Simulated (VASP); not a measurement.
# AlN (F-43m) in VASP: notebook

Runs on AlN. Level: PBEsol. Tasks: elastic constants, vibrations by perturbation theory.

Everything below comes from runs of VASP 6.6.1. Logs are shortened: lines on timing, memory, paths and dates and some standing lists are left out, and cuts for length are marked.

## Step 1: The cell of the first run

It takes space group F-43m (No. 216, cubic). Conventional cell: a = 4.330 Å, b = 4.330 Å, c = 4.330 Å, α = 90.00°, β = 90.00°, γ = 90.00°. Al (site symmetry -43m) has 4 N at 1.87 Å within 2.5 Å. Within 2.5 Å of N (site symmetry -43m) lie 4 Al at 1.87 Å.

## Step 2: Elastic constants, PBEsol

File INCAR:

```
ALGO     = Normal         # electronic algorithm
EDIFF    = 1E-8           # SCF threshold, eV
ENCUT    = 600            # plane-wave cutoff, eV
GGA      = PS             # functional
IBRION   = 6              # ionic algorithm
ISIF     = 3              # what is computed and relaxed
ISMEAR   = 0              # smearing method
LASPH    = T              # aspherical terms in the spheres
LCHARG   = T              # write CHGCAR
LREAL    = F              # projectors in reciprocal space
LWAVE    = F              # write WAVECAR
NELM     = 60             # most SCF steps
NFREE    = 2            
NSW      = 1              # ionic steps
POTIM    = 0.015          # step
PREC     = Accurate       # precision mode
SIGMA    = 0.01           # smearing width, eV
```

File KPOINTS:

```
k-points
0
Gamma
  10 10 10
```

File POSCAR:

```
AlN
1.0
    0.0000000000      2.1650432532      2.1650432532
    2.1650432532      0.0000000000      2.1650432532
    2.1650432532      2.1650432532      0.0000000000
Al N
1 1
Direct
    0.0000000000      0.0000000000      0.0000000000
    0.7500000000      0.7500000000      0.7500000000
```

Potentials or basis: VASP PAW PBE potentials, release 64 (Al, N).

Command:

```sh
$ cat potpaw_PBE.64/Al/POTCAR potpaw_PBE.64/N/POTCAR > POTCAR
$ mpirun -np 1 vasp_std > vasp.out
```

OUTCAR:

```text
EDIFF = 1E-8
   ENCUT = 600
   GGA = PS
   IBRION = 6
   ISIF = 3
   ISMEAR = 0
   LASPH = T
   LREAL = F
   NELM = 60
   NFREE = 2
   NSW = 1
   POTIM = 0.015
   PREC = Accurate

 ion  position               nearest neighbor table
   1  0.000  0.000  0.000-   2 1.87   2 1.87   2 1.87   2 1.87
   2  0.750  0.750  0.750-   1 1.87   1 1.87   1 1.87   1 1.87

  LATTYP: Found a face centered cubic cell.
 ALAT       =     4.3300865064

  Lattice vectors:

 A1 = (   0.0000000000,   2.1650432532,   2.1650432532)
 A2 = (   2.1650432532,   0.0000000000,   2.1650432532)
 A3 = (   2.1650432532,   2.1650432532,   0.0000000000)

Analysis of symmetry for initial positions (statically):
=====================================================================
 Subroutine PRICEL returns:
 Original cell was already a primitive cell.

 Routine SETGRP: Setting up the symmetry group for a
 face centered cubic supercell.

 Subroutine GETGRP returns: Found 24 space group operations
 (whereof 24 operations were pure point group operations)
 out of a pool of 48 trial point group operations.

The static configuration has the point symmetry T_d .

Analysis of symmetry for dynamics (positions and initial velocities):
=====================================================================
 Subroutine PRICEL returns:
 Original cell was already a primitive cell.

 Routine SETGRP: Setting up the symmetry group for a
 face centered cubic supercell.

 Subroutine GETGRP returns: Found 24 space group operations
 (whereof 24 operations were pure point group operations)
 out of a pool of 48 trial point group operations.

The dynamic configuration has the point symmetry T_d .

 Subroutine INISYM returns: Found 24 space group operations
 (whereof 24 operations are pure point group operations),
 and found     1 'primitive' translations

----------------------------------------------------------------------------------------

                                     Primitive cell

  volume of cell :      20.2969

  direct lattice vectors                    reciprocal lattice vectors
     0.000000000  2.165043253  2.165043253    -0.230942268  0.230942268  0.230942268
     2.165043253  0.000000000  2.165043253     0.230942268 -0.230942268  0.230942268
     2.165043253  2.165043253  0.000000000     0.230942268  0.230942268 -0.230942268

  length of vectors
     3.061833532  3.061833532  3.061833532     0.400003742  0.400003742  0.400003742

  position of ions in fractional coordinates (direct lattice)
     0.000000000  0.000000000  0.000000000
     0.750000000  0.750000000  0.750000000

  ion indices of the primitive-cell ions
   primitive index   ion index
                 1           1
                 2           2

----------------------------------------------------------------------------------------

 KPOINTS: k-points

Automatic generation of k-mesh.
 Grid dimensions read from file:
 generate k-points for:   10   10   10

 Generating k-lattice:

  Cartesian coordinates                     Fractional coordinates (reciprocal lattice)
    -0.023094227  0.023094227  0.023094227     0.100000000  0.000000000  0.000000000
     0.023094227 -0.023094227  0.023094227     0.000000000  0.100000000  0.000000000
[... 102 lines left out ...]
  ---------------------------------------------------
  ext. energy  EPLUGINS =         0.00000000
  ---------------------------------------------------
  free energy    TOTEN  =       -15.59822941 eV

  energy without entropy =      -15.59822941  energy(sigma->0) =      -15.59822941

------------------------ aborting loop because EDIFF is reached ----------------------------------------

  FORCE on cell =-STRESS in cart. coord.  units (eV):
  Direction    XX          YY          ZZ          XY          YZ          ZX
  --------------------------------------------------------------------------------------
  -------------------------------------------------------------------------------------
  Total        0.8749786      0.8749786      0.8749786      0.0000000      0.0000000     -0.0000000
  in kB       69.0682226     69.0682226     69.0682226      0.0000000      0.0000000     -0.0000000
  external PRESSURE =      69.0682226 kB  Pullay stress =       0.0000000 kB
[... 89 lines left out ...]
  FREE ENERGIE OF THE ION-ELECTRON SYSTEM (eV)
  ---------------------------------------------------
  free  energy   TOTEN  =       -15.5806623462 eV

  energy  without entropy=      -15.5806623462  energy(sigma->0) =      -15.58066235

[... ionic steps 4 to 14 ...]

--------------------------------------- Ionic step       15  -------------------------------------------

 number of electron       7.9999999 magnetization

------------------------ aborting loop because EDIFF is reached ----------------------------------------
[... 67 lines left out ...]
--------------------------------------- Ionic step       17  -------------------------------------------

 number of electron       7.9999999 magnetization

 Free energy of the ion-electron system (eV)
  ---------------------------------------------------
  ext. energy  EPLUGINS =         0.00000000
  ---------------------------------------------------
  free energy    TOTEN  =       -15.59644926 eV

  energy without entropy =      -15.59644926  energy(sigma->0) =      -15.59644926

 E-fermi :   6.2335     XC(G=0): -11.2442

 val. band max:        6.1670478212   @ k =   0.0000   0.0000   0.0000
 cond. band min:       9.3260106976   @ k =   0.5000   0.5000   0.0000
 fundamental gap:      3.1589628764
 Fermi energy:         6.2335108254

 k-point     1 :       0.0000    0.0000    0.0000
  band No.  band energies     occupation
      1      -8.9856      2.00000
      2       6.0873      2.00000
      3       6.1276      2.00000
      4       6.1670      2.00000
      5      10.4922      0.00000
      6      18.8506      0.00000
      7      18.8552      0.00000
      8      18.8589      0.00000
[... 243 lines left out ...]
 k-point    24 :       0.4000    0.3000    0.0000
  band No.  band energies     occupation
      1      -6.8761      2.00000
      2       1.8989      2.00000
      3       4.3686      2.00000
      4       4.6901      2.00000
      5      10.9870      0.00000
      6      15.6999      0.00000
      7      18.6259      0.00000
      8      20.8940      0.00000

 [... further k-points ...]
[... 5 lines left out ...]
  --------------------------------------------------------------------------------------
  -------------------------------------------------------------------------------------
  Total        0.8745636      0.8809884      0.8809884      0.0000000     -0.1630125      0.0000000
  in kB       69.0354625     69.5426218     69.5426218      0.0000000    -12.8677245      0.0000000
  external PRESSURE =      69.3735687 kB  Pullay stress =       0.0000000 kB
[... 17 lines left out ...]
  FREE ENERGIE OF THE ION-ELECTRON SYSTEM (eV)
  ---------------------------------------------------
  free  energy   TOTEN  =       -15.5964492552 eV

  energy  without entropy=      -15.5964492552  energy(sigma->0) =      -15.59644926

 INTERNAL STRAIN TENSORS FROM STRAINED CELLS
 ============================================

 INTERNAL STRAIN TENSOR FOR ION    1 for displacements in x,y,z  (eV/Angst):
          X           Y           Z          XY          YZ          ZX
  --------------------------------------------------------------------------------
  x     0.00000    -0.00000    -0.00000     0.00000   -10.87596    -0.00000
  y    -0.00000    -0.00000    -0.00000     0.00000    -0.00000   -10.87334
  z    -0.00000    -0.00000    -0.00000   -10.87410    -0.00000     0.00000

 INTERNAL STRAIN TENSORS FROM DISPLACED ATOMS
 ============================================

 INTERNAL STRAIN TENSOR FOR ION    1 for displacements in x,y,z  (eV/Angst):
          X           Y           Z          XY          YZ          ZX
  --------------------------------------------------------------------------------
  x     0.00000     0.00000     0.00000     0.00000   -10.86867     0.00000
  y     0.00000     0.00000     0.00000     0.00000     0.00000   -10.86867
  z     0.00000     0.00000     0.00000   -10.86867     0.00000     0.00000

 INTERNAL STRAIN TENSOR FOR ION    2 for displacements in x,y,z  (eV/Angst):
          X           Y           Z          XY          YZ          ZX
  --------------------------------------------------------------------------------
  x    -0.00000     0.00000     0.00000     0.00000    10.86545     0.00000
  y     0.00000    -0.00000     0.00000     0.00000     0.00000    10.86545
  z     0.00000     0.00000    -0.00000    10.86545     0.00000     0.00000

 Eigenvectors and eigenvalues of the dynamical matrix
 ----------------------------------------------------

   1 f  =   20.482968 THz   128.698285 2PiTHz  683.238274 cm-1    84.710712 meV
             X         Y         Z           dx          dy          dz
      0.000000  0.000000  0.000000     0.230644    0.537090    0.000000
      3.247565  3.247565  3.247565    -0.320161   -0.745544    0.000000
[... 21 lines left out ...]
   6 f/i=    0.000522 THz     0.003283 2PiTHz    0.017426 cm-1     0.002161 meV
             X         Y         Z           dx          dy          dz
      0.000000  0.000000  0.000000     0.001041   -0.811378    0.001477
      3.247565  3.247565  3.247565     0.000750   -0.584517    0.001064

--------------------------------------------------------------------------------------------------------

 ELASTIC MODULI CONTR FROM IONIC RELAXATION (kBar)
 Direction    XX          YY          ZZ          XY          YZ          ZX
 --------------------------------------------------------------------------------
 XX          -0.0000      0.0000      0.0000     -0.0000      0.0000     -0.0000
 YY           0.0000     -0.0000      0.0000     -0.0000     -0.0000      0.0000
 ZZ           0.0000      0.0000     -0.0000      0.0000     -0.0000     -0.0000
 XY          -0.0000     -0.0000      0.0000   -589.1005      0.0000      0.0000
 YZ           0.0000     -0.0000     -0.0000      0.0000   -589.1005      0.0000
 ZX          -0.0000      0.0000     -0.0000      0.0000      0.0000   -589.1005
 --------------------------------------------------------------------------------

 TOTAL ELASTIC MODULI (kBar)
 Direction    XX          YY          ZZ          XY          YZ          ZX
 --------------------------------------------------------------------------------
 XX        3042.3772   1802.1087   1802.1087     -0.0000     -0.0000     -0.0000
 YY        1802.1087   3042.3772   1802.1087     -0.0000     -0.0000      0.0000
 ZZ        1802.1087   1802.1087   3042.3772     -0.0000     -0.0000      0.0000
 XY          -0.0000     -0.0000     -0.0000   1859.8853      0.0000      0.0000
 YZ          -0.0000     -0.0000     -0.0000      0.0000   1859.8853      0.0000
 ZX          -0.0000      0.0000      0.0000      0.0000      0.0000   1859.8853
 --------------------------------------------------------------------------------
```

Wall time 92 s (1 thread of Intel Xeon 6975P-C (Granite Rapids), shared host); peak memory 0.25 GiB.

What came out:

```yaml
Elastic_constants_C11_C12_C44: 311, 187, 186 GPa
Voigt_bulk_modulus: 228 GPa
Highest_phonon_frequency_at_Γ_LO-TO_splitting_left_out: 683 cm⁻¹
```

Phonon frequencies in cm⁻¹ (negative: imaginary):
```tsv
q point	frequencies
(0.000, 0.000, 0.000)	0 0 0 683 683 683
```

Elastic tensor in Voigt notation (GPa, in the Cartesian axes of the cell as first typed):
```
311 187 187   0   0   0
187 311 187   0   0   0
187 187 311   0   0   0
  0   0   0 186   0   0
  0   0   0   0 186   0
  0   0   0   0   0 186
```

Clamped-ion elastic tensor (GPa):
```
311 187 187   0   0   0
187 311 187   0   0   0
187 187 311   0   0   0
  0   0   0 245   0   0
  0   0   0   0 245   0
  0   0   0   0   0 245
```

Pressure term: the cell is under a pressure of 6.9 GPa, the mean of the first three numbers on the first "in kB" line of OUTCAR. By convention, VASP's IBRION = 6 tables give the curvature of the energy in logarithmic strain, while the moduli and stability follow from the slopes of stress against strain. In a stressed cell the two differ by the pressure in the nine constants of the upper-left block (C11, C12, …, C33). So 6.9 GPa was added to those nine, and the others, such as C44, are unchanged. That makes C11 311 GPa in place of 304, and the Voigt bulk modulus 228 GPa in place of 222. The table in the OUTCAR excerpt is as VASP printed it.

Caveat: the cell is under stress, which shifts elastic constants; the PAW data sets were made with another functional, which shifts forces and pressure a little.

[end of part 1 of 2]
